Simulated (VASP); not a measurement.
# Hf15SiO32 (a cell with a defect) in VASP: single point with PBE

Aim: the single point of Hf15SiO32 (a cell with a defect) with PBE.

All numbers are computed with VASP 6.6.1; they aren't measurements. Logs are shortened: lines on timing, memory, paths and dates and some standing lists are left out, and cuts for length are marked.

## (1) The cell of the first run

The cell holds a defect, 48 atoms: a = 8.930 Å, b = 8.930 Å, c = 8.930 Å, α = 107.28°, β = 110.33°, γ = 110.82°.

## (2) Single point, PBE

File INCAR:

```
PREC = Accurate
ENCUT = 520
EDIFF = 1E-6
ISMEAR = 0
SIGMA = 0.01
LREAL = Auto
LASPH = True
NELM = 120
ALGO = Normal
ISIF = 2
LWAVE = False
LCHARG = False
GGA = PE
NBANDS = 203
GGA_COMPAT = False
KPAR = 2
NCORE = 2
```

File KPOINTS:

```
Automatic mesh
0
Gamma
  2 2 2
  0.5 0.5 0.5
```

File POSCAR:

```
Hf15SiO32
1.0
    5.2938031672     -5.0692316819     -5.1009636520
   -5.2938031672     -5.0692316819      5.1009636520
   -5.2938031672      5.0692316819     -5.1009636520
Si Hf O
1 15 32
Direct
    0.7763785408      0.3588870316      0.3601797335
    0.2428010983      0.3434970518      0.8580828530
    0.2497601926      0.8512941880      0.3699570715
    0.7644344221      0.8670680270      0.8797309823
    0.5136160569      0.1406896917      0.9086293463
    0.9931961233      0.1218396315      0.3872545808
    1.0059358314      0.6426586972      0.9002412481
    0.5034573055      0.6421573026      0.4117825655
    0.5169974408      0.8489141512      0.1218262342
    0.0166112352      0.8626980425      0.6227259799
    0.0141421606      0.3644463773      0.1064806797
    0.5122645519      0.3690161376      0.6204864284
    0.2607012872      0.6436247588      0.6468449648
    0.7648136800      0.6328477192      0.1488559446
    0.7608065731      0.1558735271      0.6292557481
    0.2784458783      0.1599699607      0.1586587826
    0.7873966177      0.3004949233      0.1412502379
    0.2642284955      0.2931591955      0.6134239118
    0.2788434613      0.7968398285      0.1260964163
    0.7786774235      0.7870141446      0.6313170020
    0.5202423871      0.3967957514      0.9685730866
    0.0024933203      0.3927534225      0.4729772106
    0.0327269995      0.9047175941      0.9880834287
    0.5242142880      0.9022643092      0.4795090283
    0.5225826671      0.9153940252      0.9200039892
    0.0169838102      0.8906591738      0.3974244132
    0.0109016991      0.4026811938      0.8752644715
    0.4674445228      0.4052249708      0.4018946744
    0.2826239007      0.8796654271      0.6236600183
    0.7729450912      0.8606801076      0.1166510054
    0.7499205829      0.3657010026      0.5599933034
    0.2614803792      0.3742792542      0.1052323356
    0.2489012061      0.0916973236      0.8741556072
    0.7390188667      0.0815883402      0.3587868696
    0.7468514642      0.5926202722      0.8633049240
    0.2376507244      0.5906621768      0.3715372641
    0.5372837756      0.1993477643      0.1914998103
    0.9868722384      0.1138446463      0.6427308040
    0.9943262831      0.6193952123      0.1440403275
    0.5018718385      0.6505561288      0.6686989009
    0.3331353040      0.5935569885      0.8744333171
    0.8254376922      0.5718634984      0.3799848487
    0.8243498850      0.1025757330      0.8669514798
    0.3275680161      0.0950680890      0.3759172648
    0.0942583525      0.7129683607      0.7398292463
    0.5904644012      0.6977040839      0.2393633037
    0.5949797009      0.2164141416      0.7351635385
    0.0649622271      0.1963306200      0.2172548170
```

Potentials or basis: VASP PAW PBE potentials, release 64 (Si, Hf_pv, O).

Run with:

```sh
cat potpaw_PBE.64/Si/POTCAR potpaw_PBE.64/Hf_pv/POTCAR potpaw_PBE.64/O/POTCAR > POTCAR
mpirun -np 4 vasp_std > vasp.out
```

OUTCAR:

```text
PREC = Accurate
   ENCUT = 520
   EDIFF = 1E-6
   ISMEAR = 0
   LREAL = Auto
   LASPH = True
   NELM = 120
   ISIF = 2
   GGA = PE

 ion  position               nearest neighbor table
   1  0.776  0.359  0.360-  42 1.73  22 1.78  37 1.78  31 1.87  17 1.92  34 2.37   5 3.33   6 3.34
                            15 3.42
   2  0.243  0.343  0.858-  41 2.03  32 2.08  38 2.10  21 2.13  18 2.19  33 2.31  27 2.35   6 3.46
                             5 3.49  15 3.50  11 3.51  16 3.52  10 3.53  13 3.70   9 3.71  12 3.71
   3  0.250  0.851  0.370-  44 2.01  29 2.10  24 2.11  39 2.13  19 2.21  36 2.30  26 2.31   8 3.41
                             7 3.45  14 3.50  13 3.50  10 3.57  11 3.58  15 3.70  16 3.76   9 3.78
   4  0.764  0.867  0.880-  43 2.03  40 2.08  23 2.10  30 2.11  20 2.18  35 2.36  25 2.47  48 2.90
                             7 3.42   8 3.44   9 3.59  14 3.62  13 3.63  11 3.64  12 3.65  16 3.71
   5  0.514  0.141  0.909-  25 2.07  47 2.11  33 2.13  17 2.13  21 2.16  37 2.34  29 2.36   1 3.33
                             2 3.49  16 3.57  10 3.59  14 3.60  11 3.63  13 3.65   9 3.66  12 3.73
   6  0.993  0.122  0.387-  48 2.03  34 2.08  18 2.10  26 2.17  22 2.27  30 2.29  38 2.32   1 3.34
                             9 3.44   2 3.46  15 3.50  10 3.57  14 3.59  12 3.74   4 3.74  16 3.77
   7  0.006  0.643  0.900-  45 2.01  35 2.08  27 2.11  19 2.11  23 2.13  39 2.28  31 2.70   4 3.42
                             3 3.45  11 3.51  12 3.56  15 3.58  14 3.59  10 3.60   9 3.70  13 3.72
   8  0.503  0.642  0.412-  28 1.99  46 2.06  20 2.11  36 2.12  24 2.14  40 2.28  32 2.49   3 3.41
                             4 3.44  12 3.49  13 3.50  16 3.55  11 3.56   9 3.61  10 3.72  15 3.77
   9  0.517  0.849  0.122-  19 2.03  34 2.07  25 2.07  46 2.09  41 2.14  30 2.27  14 3.41   6 3.44
[... 33 lines left out ...]
  35  0.747  0.593  0.863-   7 2.08  12 2.09   4 2.36  14 2.41
  36  0.238  0.591  0.372-   8 2.12  11 2.16  13 2.28   3 2.30
  37  0.537  0.199  0.191-   1 1.78  16 2.11   5 2.34
  38  0.987  0.114  0.643-   2 2.10  15 2.15  10 2.31   6 2.32
  39  0.994  0.619  0.144-  14 2.11   3 2.13  11 2.28   7 2.28
  40  0.502  0.651  0.669-  13 2.07   4 2.08   8 2.28  12 2.46
  41  0.333  0.594  0.874-   2 2.03  13 2.14   9 2.14
  42  0.825  0.572  0.380-   1 1.73  14 2.23  10 2.30
  43  0.824  0.103  0.867-   4 2.03  11 2.15  15 2.24
  44  0.328  0.095  0.376-   3 2.01  16 2.13  12 2.22
  45  0.094  0.713  0.740-   7 2.01  10 2.09  13 2.12
  46  0.590  0.698  0.239-   8 2.06   9 2.09  14 2.16
  47  0.595  0.216  0.735-   5 2.11  12 2.11  15 2.15
  48  0.065  0.196  0.217-   6 2.03  11 2.12  16 2.25   4 2.90

  LATTYP: Found a body centered orthorhombic cell.
 ALAT       =    10.1384633638
 B/A-ratio  =     1.0062597198
 C/A-ratio  =     1.0443008920

  Lattice vectors:

 A1 = (   5.2938031672,   5.0692316819,  -5.1009636520)
 A2 = (   5.2938031672,  -5.0692316819,   5.1009636520)
 A3 = (  -5.2938031672,  -5.0692316819,  -5.1009636520)

Analysis of symmetry for initial positions (statically):
=====================================================================
 Subroutine PRICEL returns:
 Original cell was already a primitive cell.

 Routine SETGRP: Setting up the symmetry group for a
 body centered orthorhombic supercell.

 Subroutine GETGRP returns: Found  1 space group operations
 (whereof  1 operations were pure point group operations)
 out of a pool of  8 trial point group operations.

The static configuration has the point symmetry C_1 .

Analysis of symmetry for dynamics (positions and initial velocities):
=====================================================================
 Subroutine PRICEL returns:
 Original cell was already a primitive cell.

 Routine SETGRP: Setting up the symmetry group for a
 body centered orthorhombic supercell.

 Subroutine GETGRP returns: Found  1 space group operations
 (whereof  1 operations were pure point group operations)
 out of a pool of  8 trial point group operations.

The dynamic configuration has the point symmetry C_1 .

 Subroutine INISYM returns: Found  1 space group operations
 (whereof  1 operations are pure point group operations),
 and found     1 'primitive' translations

----------------------------------------------------------------------------------------

                                     Primitive cell

  volume of cell :     547.5479

  direct lattice vectors                    reciprocal lattice vectors
     5.293803167 -5.069231682 -5.100963652     0.000000000 -0.098634277 -0.098020695
    -5.293803167 -5.069231682  5.100963652    -0.094450055 -0.098634277  0.000000000
    -5.293803167  5.069231682 -5.100963652    -0.094450055  0.000000000 -0.098020695

  length of vectors
     8.929797982  8.929797982  8.929797982     0.139056741  0.136563294  0.136120790
[... 109 lines left out ...]

 Generating k-lattice:

  Cartesian coordinates                     Fractional coordinates (reciprocal lattice)
     0.000000000 -0.049317138 -0.049010347     0.500000000  0.000000000  0.000000000
    -0.047225027 -0.049317138  0.000000000     0.000000000  0.500000000  0.000000000
    -0.047225027  0.000000000 -0.049010347     0.000000000  0.000000000  0.500000000

  Length of vectors
     0.069528370  0.068281647  0.068060395

  Shift w.r.t. Gamma in fractional coordinates (k-lattice)
     0.500000000  0.500000000  0.500000000

 Subroutine IBZKPT returns following result:
 ===========================================

 Found      4 irreducible k-points:

 Following reciprocal coordinates:
            Coordinates               Weight
  0.250000  0.250000  0.250000      2.000000
 -0.250000  0.250000  0.250000      2.000000
  0.250000 -0.250000  0.250000      2.000000
 -0.250000 -0.250000  0.250000      2.000000
   k-points           NKPTS =      4   k-points in BZ     NKDIM =      4   number of bands    NBANDS=    203
   number of dos      NEDOS =    301   number of ions     NIONS =     48
   total plane-waves  NPLWV = 343000
   dimension x,y,z NGX =    70 NGY =   70 NGZ =   70
   dimension x,y,z NGXF=   140 NGYF=  140 NGZF=  140
   ions per type =               1  15  32
   NGX,Y,Z   is equivalent  to a cutoff of  13.03, 13.03, 13.03 a.u.
   NGXF,Y,Z  is equivalent  to a cutoff of  26.06, 26.06, 26.06 a.u.
 SYSTEM =  unknown system
   PREC   = accura    normal or accurate (medium, high low for compatibility)
   ISTART =      0    job   : 0-new  1-cont  2-samecut
   ICHARG =      2    charge: 1-file 2-atom 10-const
   ISPIN  =      1    spin polarized calculation?
   LNONCOLLINEAR =      F non collinear calculations
   LSORBIT =      F    spin-orbit coupling
   LASPH  =      T    aspherical Exc in radial PAW
   ENCUT  =  520.0 eV  38.22 Ry    6.18 a.u.  16.60 16.60 16.60*2*pi/ulx,y,z
   NELM   =    120;   NELMIN=  2; NELMDL= -5     # of ELM steps
   EDIFF  = 0.1E-05   stopping-criterion for ELM
   LREAL  =      T    real-space projection
   EDIFFG = 0.1E-04   stopping-criterion for IOM
   NSW    =      0    number of steps for IOM
   IBRION =     -1    ionic relax: 0-MD 1-quasi-New 2-CG
   NFREE  =      0    steps in history (QN), initial steepest desc. (CG)
   ISIF   =      2    stress and relaxation
   ISYM   =      2    0-nonsym 1-usesym 2-fastsym
   POTIM  = 0.5000    time-step for ionic-motion
   TEBEG  =    0.0;   TEEND  =   0.0 temperature during run
   PSTRESS=    0.0 pullay stress
   NELECT =     346.0000    total number of electrons
   NUPDOWN=      -1.0000    fix difference up-down
   EMIN   =  10.00;   EMAX   =-10.00  energy-range for DOS
   EFERMI =   0.00;   METHOD = LEGACY
   ISMEAR =     0;   SIGMA  =   0.01  broadening in eV -4-tet -1-fermi 0-gaus
   EFERMI_NEDOS =   21; number of points for ismear=-14 and -15
   IALGO  =     38    algorithm
   IMIX   =      4    mixing-type and parameters
     AMIX     =   0.40;   BMIX     =  1.00
     AMIX_MAG =   1.60;   BMIX_MAG =  1.00
  volume/ion in A,a.u.               =      11.41        76.98
  Fermi-wavevector in a.u.,A,eV,Ry     =   1.404838  2.654758 26.852035  1.973569
  Thomas-Fermi vector in A             =   2.527359
   LORBIT       =      0    0 simple, 1 ext, 2 COOP (PROOUT), +10 PAW based schemes
   GGA     = PE    functional components
   LHFCALC =     F    Hartree Fock is set to
   AEXX    =    0.0000 exact exchange contribution
   IVDW    =     0    specifies the selected vdW correction
   LEPSILON=     F    determine dielectric tensor
   LRPA    =     F    only Hartree local field effects (RPA)
 non-spin polarized calculation
 Gauss-broadening in eV      SIGMA  =   0.01
  energy-cutoff  :      520.00
  volume of cell :      547.55
 maximum number of plane-waves:     14784
 NGX is ok and might be reduce to    70
   NGX = 33   NGY = 33   NGZ = 33

 number of electron     346.0000011 magnetization

 Free energy of the ion-electron system (eV)
  ---------------------------------------------------
  ext. energy  EPLUGINS =         0.00000000
  ---------------------------------------------------
  free energy    TOTEN  =      -477.96628824 eV

  energy without entropy =     -477.96628824  energy(sigma->0) =     -477.96628824

 E-fermi :   3.3629     XC(G=0): -11.4789

 val. band max:        3.2660853154   @ k =   0.2500  -0.2500   0.2500
 cond. band min:       7.6838669183   @ k =  -0.2500   0.2500   0.2500
 fundamental gap:      4.4177816029
 Fermi energy:         3.3629262360

 k-point     1 :       0.2500    0.2500    0.2500
  band No.  band energies     occupation
      1     -26.4372      2.00000
      2     -26.4133      2.00000
      3     -26.3838      2.00000
      4     -26.3579      2.00000
      5     -26.3438      2.00000
      6     -26.3151      2.00000
[... 741 lines left out ...]
    184       8.4281      0.00000
    185       8.4831      0.00000
 [bands above 185 left out]

------------------------ aborting loop because EDIFF is reached ----------------------------------------

  FORCE on cell =-STRESS in cart. coord.  units (eV):
  Direction    XX          YY          ZZ          XY          YZ          ZX
  --------------------------------------------------------------------------------------
  -------------------------------------------------------------------------------------
  Total       -2.3979273    -15.1304280    -16.6801582      1.7590851      2.1950764     -6.5084717
  in kB       -7.0165633    -44.2730708    -48.8077287      5.1472501      6.4230023    -19.0444068
  external PRESSURE =     -33.3657876 kB  Pullay stress =       0.0000000 kB

 VOLUME and BASIS-vectors are now :
 -----------------------------------------------------------------------------
  energy-cutoff  :      520.00
  volume of cell :      547.55
      direct lattice vectors                 reciprocal lattice vectors
     5.293803167 -5.069231682 -5.100963652     0.000000000 -0.098634277 -0.098020695
    -5.293803167 -5.069231682  5.100963652    -0.094450055 -0.098634277  0.000000000
    -5.293803167  5.069231682 -5.100963652    -0.094450055  0.000000000 -0.098020695

 POSITION                                       TOTAL-FORCE (eV/Angst)
 -----------------------------------------------------------------------------------
      0.30340     -3.92909     -3.96687         0.001814      0.020021     -0.004983
     -5.07559      1.37774     -3.86340         0.036824     -0.026687     -0.028863
     -5.14288     -3.70610      1.18127         0.033596     -0.023723     -0.036597
     -5.20044     -3.81090     -3.96395         0.080461      0.003729     -0.024425
     -2.83591      1.28923     -6.53717        -0.056953     -0.002770     -0.017895
      2.56274     -3.68929     -6.42013        -0.034893      0.007459     -0.020672
[... 40 lines left out ...]
     -1.88776     -0.38643     -5.68109         0.006320     -0.016320      0.025992
     -1.84554     -0.22324     -0.43810        -0.017448      0.003714      0.013124
 -----------------------------------------------------------------------------------
    total drift:                                0.002661      0.010468      0.000430

  FREE ENERGIE OF THE ION-ELECTRON SYSTEM (eV)
  ---------------------------------------------------
  free  energy   TOTEN  =      -477.9662882413 eV

  energy  without entropy=     -477.9662882413  energy(sigma->0) =     -477.96628824
```

Run time: 10 min. Hardware: 4 MPI ranks of Intel Xeon Platinum 8375C at 2.90GHz (Ice Lake), shared host; peak memory 0.52 GiB.

What came out:

| Property | Result |
| --- | --- |
| Free energy | -477.9663 eV |
| Pressure | -3.3 GPa |
| Largest force | 0.167 eV/Å |
| Band gap on the k mesh | 4.42 eV |

Forces on the atoms (eV/Å):
```
Si   0.002  0.020 -0.005
Hf   0.037 -0.027 -0.029
Hf   0.034 -0.024 -0.037
Hf   0.080  0.004 -0.024
Hf  -0.057 -0.003 -0.018
Hf  -0.035  0.007 -0.021
Hf  -0.091 -0.033 -0.048
Hf  -0.053  0.025 -0.055
Hf   0.091 -0.005 -0.051
Hf   0.021  0.012 -0.041
Hf   0.050  0.029 -0.050
Hf   0.064  0.002  0.027
Hf  -0.058 -0.012 -0.033
Hf  -0.072 -0.006  0.009
Hf  -0.027  0.022 -0.022
Hf  -0.113 -0.014 -0.044
O    0.116 -0.072  0.068
O    0.005  0.014  0.004
O    0.020  0.002  0.000
O   -0.002 -0.014  0.014
O   -0.002  0.002 -0.024
O    0.028 -0.070 -0.113
O    0.014  0.012  0.015
O    0.010  0.000  0.010
O   -0.056  0.023  0.015
O   -0.012  0.041  0.011
O   -0.021  0.034  0.037
O   -0.028  0.034  0.029
O    0.045  0.039  0.033
O    0.011  0.027  0.023
O   -0.038  0.124 -0.079
O    0.046  0.058  0.056
O    0.028 -0.035  0.022
O    0.076  0.026 -0.044
O    0.050 -0.037  0.014
O    0.017 -0.046  0.015
O    0.014  0.082  0.145
O   -0.038 -0.048  0.018
O   -0.029 -0.025  0.020
O   -0.044 -0.034  0.035
O   -0.009  0.006  0.003
O   -0.060 -0.124  0.065
O   -0.014 -0.003 -0.036
O    0.013  0.004  0.007
O    0.014  0.000  0.018
O   -0.012 -0.008  0.021
O    0.006 -0.016  0.026
O   -0.017  0.004  0.013
```

Caveat: spin-orbit coupling is left out, which moves the levels of the heavy elements.
